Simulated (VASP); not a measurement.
# H11C20N in VASP: single point with PBE

Aim: the single point of H11C20N with PBE.

All numbers are computed with VASP 6.6.1; they aren't measurements. Logs are shortened: lines on timing, memory, paths and dates and some standing lists are left out, and cuts for length are marked.

## 1. The cell of the first run

The cell holds a slab with vacuum, 32 atoms: a = 5.049 Å, b = 5.049 Å, c = 16.836 Å, α = 90.00°, β = 90.00°, γ = 90.00°.

## 2. Single point, PBE

The input, INCAR:

```
  PREC = Accurate
  ENCUT = 520
  EDIFF = 1E-6
  ISMEAR = -1
  SIGMA = 0.05
  LREAL = Auto
  LASPH = T
  NELM = 80
  ALGO = Normal
  ISIF = 2
  LWAVE = F
  LCHARG = F
  GGA = PE
  NBANDS = 70
```

The input, KPOINTS:

```
regular mesh
0
Gamma
  3 3 1
```

The input, POSCAR:

```
H11C20N
1.0
    5.0487420000      0.0000000000      0.0000000000
    0.0000000000      5.0487420000      0.0000000000
    0.0000000000      0.0000000000     16.8355610000
H C N
11 20 1
Direct
    0.4277868000      0.0000000000      0.0593981000
    0.0722132000      0.0000000000      0.0593981000
    0.9277868000      0.0000000000      0.0593981000
    0.5722132000      0.0000000000      0.0593981000
    0.4277868000      0.5000000000      0.0593981000
    0.0722132000      0.5000000000      0.0593981000
    0.9277868000      0.5000000000      0.0593981000
    0.5722132000      0.5000000000      0.0593981000
    0.2405300335      0.5007997646      0.3654029265
    0.7594696590      0.5007807479      0.3654095431
    1.0000075048      1.1137513255      0.4204212562
    0.2500000000      0.0000000000      0.0970980000
    0.7500000000      0.0000000000      0.0970980000
    0.2500000000      0.5000000000      0.0970980000
    0.7500000000      0.5000000000      0.0970980000
    0.2500000000      0.2500000000      0.1501108000
    0.7500000000      0.2500000000      0.1501108000
    0.2500000000      0.7500000000      0.1501108000
    0.7500000000      0.7500000000      0.1501108000
   -0.0000017691      0.2591976679      0.1961042782
    0.5000015036      0.2418156025      0.2031202616
   -0.0000015468      0.7545939630      0.2050095114
    0.4999996460      0.7443456561      0.2100940811
   -0.0000049708      0.0267504850      0.2480538173
    0.4999968971      0.0016464790      0.2666624738
   -0.0000019343      0.4907690495      0.2558984940
    0.5000009841      0.4760949893      0.2588721843
    0.2165641258      0.0924918975      0.3077421861
    0.7834320687      0.0924945952      0.3077418023
    0.2447357874      0.4129688907      0.3056780483
    0.7552628843      0.4129751588      0.3056803548
    0.9999890823      1.0002939537      0.3697718274
```

Potentials or basis: VASP PAW PBE potentials, release 64 (H, C, N).

Launch:

```console
cat potpaw_PBE.64/H/POTCAR potpaw_PBE.64/C/POTCAR potpaw_PBE.64/N/POTCAR > POTCAR
mpirun -np 1 vasp_std > vasp.out
```

OUTCAR:

```text
PREC = Accurate
   ENCUT = 520
   EDIFF = 1E-6
   ISMEAR = -1
   LREAL = Auto
   LASPH = T
   NELM = 80
   ISIF = 2
   GGA = PE

 ion  position               nearest neighbor table
   1  0.428  0.000  0.059-   4 0.73  12 1.10
   2  0.072  0.000  0.059-   3 0.73  12 1.10
   3  0.928  0.000  0.059-   2 0.73  13 1.10
   4  0.572  0.000  0.059-   1 0.73  13 1.10
   5  0.428  0.500  0.059-   8 0.73  14 1.10
   6  0.072  0.500  0.059-   7 0.73  14 1.10
   7  0.928  0.500  0.059-   6 0.73  15 1.10
   8  0.572  0.500  0.059-   5 0.73  15 1.10
   9  0.241  0.501  0.365-  30 1.10
  10  0.759  0.501  0.365-  31 1.10
  11  0.000  0.114  0.420-  32 1.03
  12  0.250  0.000  0.097-   1 1.10   2 1.10  16 1.55  18 1.55
  13  0.750  0.000  0.097-   3 1.10   4 1.10  17 1.55  19 1.55
  14  0.250  0.500  0.097-   5 1.10   6 1.10  16 1.55  18 1.55
  15  0.750  0.500  0.097-   7 1.10   8 1.10  17 1.55  19 1.55
  16  0.250  0.250  0.150-  20 1.48  14 1.55  12 1.55  21 1.55
  17  0.750  0.250  0.150-  20 1.48  15 1.55  13 1.55  21 1.55
[... 12 lines left out ...]
  30  0.245  0.413  0.306-   9 1.10  26 1.54  27 1.54  28 1.62
  31  0.755  0.413  0.306-  10 1.10  26 1.54  27 1.54  29 1.62
  32  1.000  0.000  0.370-  11 1.03  29 1.58  28 1.58

  LATTYP: Found a simple tetragonal cell.
 ALAT       =     5.0487420000
 C/A-ratio  =     3.3346051353

  Lattice vectors:

 A1 = (   5.0487420000,   0.0000000000,   0.0000000000)
 A2 = (   0.0000000000,   5.0487420000,   0.0000000000)
 A3 = (   0.0000000000,   0.0000000000,  16.8355610000)

Analysis of symmetry for initial positions (statically):
=====================================================================
 Subroutine PRICEL returns:
 Original cell was already a primitive cell.

 Routine SETGRP: Setting up the symmetry group for a
 simple tetragonal supercell.

 Subroutine GETGRP returns: Found  1 space group operations
 (whereof  1 operations were pure point group operations)
 out of a pool of 16 trial point group operations.

The static configuration has the point symmetry C_1 .

Analysis of symmetry for dynamics (positions and initial velocities):
=====================================================================
 Subroutine PRICEL returns:
 Original cell was already a primitive cell.

 Routine SETGRP: Setting up the symmetry group for a
 simple tetragonal supercell.

 Subroutine GETGRP returns: Found  1 space group operations
 (whereof  1 operations were pure point group operations)
 out of a pool of 16 trial point group operations.

The dynamic configuration has the point symmetry C_1 .

 Subroutine INISYM returns: Found  1 space group operations
 (whereof  1 operations are pure point group operations),
 and found     1 'primitive' translations

----------------------------------------------------------------------------------------

                                     Primitive cell

  volume of cell :     429.1350

  direct lattice vectors                    reciprocal lattice vectors
     5.048742000  0.000000000  0.000000000     0.198069143  0.000000000  0.000000000
     0.000000000  5.048742000  0.000000000     0.000000000  0.198069143  0.000000000
     0.000000000  0.000000000 16.835561000     0.000000000  0.000000000  0.059398080

  length of vectors
     5.048742000  5.048742000 16.835561000     0.198069143  0.198069143  0.059398080

  position of ions in fractional coordinates (direct lattice)
     0.427786800  0.000000000  0.059398100
     0.072213200  0.000000000  0.059398100
     0.927786800  0.000000000  0.059398100
     0.572213200  0.000000000  0.059398100
     0.427786800  0.500000000  0.059398100
     0.072213200  0.500000000  0.059398100
[... 24 lines left out ...]
     0.755262884  0.412975159  0.305680355
     0.999989082  0.000293954  0.369771827

  ion indices of the primitive-cell ions
   primitive index   ion index
                 1           1
                 2           2
                 3           3
                 4           4
                 5           5
                 6           6
[... 24 lines left out ...]
                31          31
                32          32

----------------------------------------------------------------------------------------

 KPOINTS: regular mesh

Automatic generation of k-mesh.
 Grid dimensions read from file:
 generate k-points for:    3    3    1

 Generating k-lattice:

  Cartesian coordinates                     Fractional coordinates (reciprocal lattice)
     0.066023048  0.000000000  0.000000000     0.333333333  0.000000000  0.000000000
     0.000000000  0.066023048  0.000000000     0.000000000  0.333333333  0.000000000
     0.000000000  0.000000000  0.059398080     0.000000000  0.000000000  1.000000000

  Length of vectors
     0.066023048  0.066023048  0.059398080

  Shift w.r.t. Gamma in fractional coordinates (k-lattice)
     0.000000000  0.000000000  0.000000000

 Subroutine IBZKPT returns following result:
 ===========================================

 Found      5 irreducible k-points:

 Following reciprocal coordinates:
            Coordinates               Weight
  0.000000  0.000000  0.000000      1.000000
  0.333333  0.000000  0.000000      2.000000
  0.000000  0.333333  0.000000      2.000000
  0.333333  0.333333  0.000000      2.000000
 -0.333333  0.333333  0.000000      2.000000
   k-points           NKPTS =      5   k-points in BZ     NKDIM =      5   number of bands    NBANDS=     70
   number of dos      NEDOS =    301   number of ions     NIONS =     32
   total plane-waves  NPLWV = 201600
   dimension x,y,z NGX =    40 NGY =   40 NGZ =  126
   dimension x,y,z NGXF=    80 NGYF=   80 NGZF=  252
   ions per type =              11  20   1
   NGX,Y,Z   is equivalent  to a cutoff of  13.17, 13.17, 12.44 a.u.
   NGXF,Y,Z  is equivalent  to a cutoff of  26.34, 26.34, 24.88 a.u.
 SYSTEM =  unknown system
   PREC   = accura    normal or accurate (medium, high low for compatibility)
   ISTART =      0    job   : 0-new  1-cont  2-samecut
   ICHARG =      2    charge: 1-file 2-atom 10-const
   ISPIN  =      1    spin polarized calculation?
   LNONCOLLINEAR =      F non collinear calculations
   LSORBIT =      F    spin-orbit coupling
   LASPH  =      T    aspherical Exc in radial PAW
   ENCUT  =  520.0 eV  38.22 Ry    6.18 a.u.   9.39  9.39 31.30*2*pi/ulx,y,z
   NELM   =     80;   NELMIN=  2; NELMDL= -5     # of ELM steps
   EDIFF  = 0.1E-05   stopping-criterion for ELM
   LREAL  =      T    real-space projection
   EDIFFG = 0.1E-04   stopping-criterion for IOM
   NSW    =      0    number of steps for IOM
   IBRION =     -1    ionic relax: 0-MD 1-quasi-New 2-CG
   NFREE  =      0    steps in history (QN), initial steepest desc. (CG)
   ISIF   =      2    stress and relaxation
   ISYM   =      2    0-nonsym 1-usesym 2-fastsym
   POTIM  = 0.5000    time-step for ionic-motion
   TEBEG  =    0.0;   TEEND  =   0.0 temperature during run
   PSTRESS=    0.0 pullay stress
   NELECT =      96.0000    total number of electrons
   NUPDOWN=      -1.0000    fix difference up-down
   EMIN   =  10.00;   EMAX   =-10.00  energy-range for DOS
   EFERMI =   0.00;   METHOD = LEGACY
   ISMEAR =    -1;   SIGMA  =   0.05  broadening in eV -4-tet -1-fermi 0-gaus
   EFERMI_NEDOS =   21; number of points for ismear=-14 and -15
   IALGO  =     38    algorithm
   IMIX   =      4    mixing-type and parameters
     AMIX     =   0.40;   BMIX     =  1.00
     AMIX_MAG =   1.60;   BMIX_MAG =  1.00
  volume/ion in A,a.u.               =      13.41        90.50
  Fermi-wavevector in a.u.,A,eV,Ry     =   0.993804  1.878017 13.437736  0.987646
  Thomas-Fermi vector in A             =   2.125711
   LORBIT       =      0    0 simple, 1 ext, 2 COOP (PROOUT), +10 PAW based schemes
   GGA     = PE    functional components
   LHFCALC =     F    Hartree Fock is set to
   AEXX    =    0.0000 exact exchange contribution
   IVDW    =     0    specifies the selected vdW correction
   LEPSILON=     F    determine dielectric tensor
   LRPA    =     F    only Hartree local field effects (RPA)
 non-spin polarized calculation
  energy-cutoff  :      520.00
  volume of cell :      429.14
 maximum number of plane-waves:     11565
 NGX is ok and might be reduce to    40
   NGX = 19   NGY = 19   NGZ = 63

 number of electron      96.0000006 magnetization

 Free energy of the ion-electron system (eV)
  ---------------------------------------------------
  ext. energy  EPLUGINS =         0.00000000
  ---------------------------------------------------
  free energy    TOTEN  =      -211.94726654 eV

  energy without entropy =     -211.94726653  energy(sigma->0) =     -211.94726654

 E-fermi :   2.0255     XC(G=0):  -5.3710

 val. band max:        1.0256488476   @ k =   0.0000   0.3333   0.0000
 cond. band min:       2.9769649862   @ k =   0.0000   0.0000   0.0000
 fundamental gap:      1.9513161385
 Fermi energy:         2.0255149072

 k-point     1 :       0.0000    0.0000    0.0000
  band No.  band energies     occupation
      1     -20.2582      2.00000
      2     -18.5458      2.00000
      3     -16.8750      2.00000
      4     -15.7309      2.00000
      5     -15.5089      2.00000
      6     -15.4681      2.00000
[... 52 lines left out ...]
     59       5.9895      0.00000
     60       6.4050      0.00000

 k-point     2 :       0.3333    0.0000    0.0000
  band No.  band energies     occupation
      1     -19.8406      2.00000
      2     -18.4372      2.00000
      3     -17.7875      2.00000
      4     -16.6056      2.00000
      5     -15.5745      2.00000
      6     -15.0366      2.00000
[... 52 lines left out ...]
     59       6.4180      0.00000
     60       6.7673      0.00000

 k-point     3 :       0.0000    0.3333    0.0000
  band No.  band energies     occupation
      1     -19.9447      2.00000
      2     -18.4217      2.00000
      3     -17.6220      2.00000
      4     -16.5570      2.00000
      5     -15.3797      2.00000
      6     -15.2319      2.00000
[... 52 lines left out ...]
     59       6.3593      0.00000
     60       6.7650      0.00000

 k-point     4 :       0.3333    0.3333    0.0000
  band No.  band energies     occupation
      1     -19.5644      2.00000
      2     -18.2214      2.00000
      3     -17.4900      2.00000
      4     -17.1567      2.00000
      5     -16.2453      2.00000
      6     -15.8152      2.00000
[... 52 lines left out ...]
     59       6.4046      0.00000
     60       6.6840      0.00000

 k-point     5 :      -0.3333    0.3333    0.0000
  band No.  band energies     occupation
      1     -19.5644      2.00000
      2     -18.2214      2.00000
      3     -17.4900      2.00000
      4     -17.1566      2.00000
      5     -16.2453      2.00000
      6     -15.8152      2.00000
[... 52 lines left out ...]
     59       6.4046      0.00000
     60       6.6841      0.00000
 [bands above 60 left out]

------------------------ aborting loop because EDIFF is reached ----------------------------------------

  FORCE on cell =-STRESS in cart. coord.  units (eV):
  Direction    XX          YY          ZZ          XY          YZ          ZX
  --------------------------------------------------------------------------------------
  -------------------------------------------------------------------------------------
  Total       62.0966615     -5.9358074     -4.1654701     -0.0009356     -0.0241555      0.0006412
  in kB      231.8381408    -22.1613612    -15.5517996     -0.0034929     -0.0901846      0.0023939
  external PRESSURE =      64.7083267 kB  Pullay stress =       0.0000000 kB

 VOLUME and BASIS-vectors are now :
 -----------------------------------------------------------------------------
  energy-cutoff  :      520.00
  volume of cell :      429.14
      direct lattice vectors                 reciprocal lattice vectors
     5.048742000  0.000000000  0.000000000     0.198069143  0.000000000  0.000000000
     0.000000000  5.048742000  0.000000000     0.000000000  0.198069143  0.000000000
     0.000000000  0.000000000 16.835561000     0.000000000  0.000000000  0.059398080

 POSITION                                       TOTAL-FORCE (eV/Angst)
 -----------------------------------------------------------------------------------
      2.15979      0.00000      1.00000        -8.864419     -0.013368      0.057277
      0.36459      0.00000      1.00000         8.845918     -0.070667      0.065717
      4.68416      0.00000      1.00000        -8.845912     -0.070670      0.065712
      2.88896      0.00000      1.00000         8.864441     -0.013371      0.057275
      2.15979      2.52437      1.00000        -8.862583      0.105148     -0.006319
      0.36459      2.52437      1.00000         8.827524     -0.020121      0.124103
[... 24 lines left out ...]
      3.81313      2.08501      5.14630        -0.000940      0.002719      0.018047
      5.04869      0.00148      6.22532         0.000943      0.012433      0.010967
 -----------------------------------------------------------------------------------
    total drift:                               -0.000184      0.002641     -0.048294

  FREE ENERGIE OF THE ION-ELECTRON SYSTEM (eV)
  ---------------------------------------------------
  free  energy   TOTEN  =      -211.9472665366 eV

  energy  without entropy=     -211.9472665342  energy(sigma->0) =     -211.94726654
```

Run time: 10 min. Hardware: 1 thread of Intel Xeon 8259CL, shared host; peak memory 0.52 GiB.

Results:

| Item | Value |
| --- | --- |
| Free energy | -211.9473 eV |
| Largest force | 8.865 eV/Å |
| Band gap on the k mesh | 1.95 eV (least direct gap 1.99 eV) |

Forces in eV/Å, atoms in the order of the input:
```
H   -8.864 -0.013  0.057
H    8.846 -0.071  0.066
H   -8.846 -0.071  0.066
H    8.864 -0.013  0.057
H   -8.863  0.105 -0.006
H    8.828 -0.020  0.124
H   -8.828 -0.020  0.124
H    8.863  0.105 -0.006
H   -0.003  0.007  0.020
H    0.003  0.008  0.019
H    0.000 -0.010  0.018
C    0.242 -0.131  0.977
C   -0.242 -0.131  0.977
C    0.713  0.148  0.979
C   -0.713  0.148  0.979
C    0.690 -0.029 -2.804
C   -0.690 -0.029 -2.805
C    0.176  0.009  0.547
C   -0.176  0.009  0.547
C    0.000  0.022 -0.009
C    0.000 -0.014 -0.010
C    0.000 -0.010  0.019
C    0.000  0.007  0.004
C    0.001 -0.045 -0.020
C    0.000 -0.010  0.005
C    0.000  0.024  0.001
C    0.000  0.027 -0.001
C    0.043 -0.011  0.013
C   -0.044 -0.010  0.014
C    0.001  0.004  0.018
C   -0.001  0.003  0.018
N    0.001  0.012  0.011
```

Levels at points of the mesh, in eV from the valence-band top:
```tsv
k point	band 46	band 47	band 48	band 49	band 50	band 51
(0.00, 0.00, 0.00)	-1.86	-0.53	-0.04	1.95	2.30	3.38
```
